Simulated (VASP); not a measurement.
Input of a VASP 6.6.1 run:

INCAR

```
SYSTEM = Pd
ALGO = Normal ; EDIFF = 1E-8
ENCUT = 600 ; GGA = CA
IBRION = 6 ; ISIF = 3
ISMEAR = -1 ; LASPH = .TRUE.
LCHARG = .FALSE. ; LREAL = .FALSE.
LWAVE = .FALSE. ; NELM = 60
NFREE = 2 ; NSW = 1
POTIM = 0.015 ; PREC = Accurate
SIGMA = 0.05
```

Contents of KPOINTS:

```
k-points
0
G
  9 9 9
  0 0 0
```

POSCAR

```
Pd
1.0
   -1.5722810000      1.5722810000      1.5722810000
    1.5722810000     -1.5722810000      1.5722810000
    1.5722810000      1.5722810000     -1.5722810000
Pd
1
Direct
    0.0000000000      0.0000000000      0.0000000000
```

Potentials or basis: VASP PAW LDA potentials, release 64 (Pd).

The run is started by

```sh
$ cat potpaw_LDA.64/Pd/POTCAR > POTCAR
$ mpirun -np 1 vasp_std > vasp.out
```

Problem. Predict the elastic constants C11, C12, C44.

Solution. 125, 140, 72 GPa.

Problem. Predict the Voigt bulk modulus.

Solution. 135 GPa.

Clamped-ion elastic tensor (GPa):
```
125 140 140   0   0   0
140 125 140   0   0   0
140 140 125   0   0   0
  0   0   0  72   0   0
  0   0   0   0  72   0
  0   0   0   0   0  72
```

Pressure term: the cell is under a tension of 15.2 GPa (a pressure of −15.2 GPa), the mean of the first three numbers on the first "in kB" line of OUTCAR. By convention, VASP's IBRION = 6 tables give the curvature of the energy in logarithmic strain, while the moduli and stability follow from the slopes of stress against strain. In a stressed cell the two differ by the pressure in the nine constants of the upper-left block (C11, C12, …, C33). So 15.2 GPa was taken from those nine, and the others, such as C44, are unchanged. That makes C11 125 GPa in place of 141, and the Voigt bulk modulus 135 GPa in place of 150.

Caveat: the cell is under stress, which shifts elastic constants; the elastic tensor has a negative eigenvalue, so either the cell is unstable as it stands or the mesh is too thin.

Run time: the LDA elastic-constant run behind this needed 7.3 min of wall time on one MPI rank of AMD EPYC 7R13. The host was shared with other jobs, which can slow a run.
